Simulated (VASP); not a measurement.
Wanted: the native input for a VASP 6.6.1 run.

```
Task                   : relaxation of cell and atoms
Functional             : PBE
Potentials or basis    : VASP PAW PBE potentials, release 64 (Pb_d, Te)
Cutoff                 : 600 eV
k mesh                 : 11 × 11 × 11
Occupations            : fermi-dirac, width 0.1 eV
Spin                   : no spin polarisation
Target pressure        : 8.2 GPa
Dipole correction      : no
Further INCAR settings : ALGO = Normal; EDIFF = 1e-06; IBRION = 2; EDIFFG = -0.005; NSW = 32; ISIF = 3
```

The structure of TePb (CsCl type) lies in POSCAR:

```
TePb
1.0
    3.8047419538      0.0000000000      0.0000000000
    0.0000000000      3.8047419538      0.0000000000
    0.0000000000      0.0000000000      3.8047419538
Pb Te
1 1
Direct
    0.0000000000      0.0000000000      0.0000000000
    0.5000000000      0.5000000000      0.5000000000
```

These files were run (other wordings do the same):

INCAR

```
SYSTEM = TePb
PREC = Accurate ; ENCUT = 600
EDIFF = 1E-6 ; ISMEAR = -1
SIGMA = 0.1 ; LREAL = .FALSE.
LASPH = .TRUE. ; NELM = 100
ALGO = Normal ; ISIF = 3
LWAVE = .FALSE. ; LCHARG = .FALSE.
GGA = PE ; IBRION = 2
NSW = 32 ; EDIFFG = -0.005
PSTRESS = 82.0
```

KPOINTS

```
regular mesh
0
G
  11 11 11
  0 0 0
```

Potentials or basis: VASP PAW PBE potentials, release 64 (Pb_d, Te).

Command:

```console
$ cat potpaw_PBE.64/Pb_d/POTCAR potpaw_PBE.64/Te/POTCAR > POTCAR
$ mpirun -np 1 vasp_std > vasp.out
```

Results of the run:

| Property | Result |
| --- | --- |
| Pressure after relaxing | 8.2 GPa |
| Band gap on the k mesh | zero (bands 10 and 11 overlap by 1.52 eV) |

Caveat: the relaxation stopped at its first step, so nothing moved; the cell is relaxed towards a set pressure, so the run minimises the enthalpy, not the energy; spin-orbit coupling is left out, which moves the levels of the heavy elements.

It took 42 s on 1 thread of Intel(R) Xeon(R) Platinum 8259CL CPU @ 2.50GHz (Skylake/Cascade Lake) (shared host), peak memory 0.21 GiB.
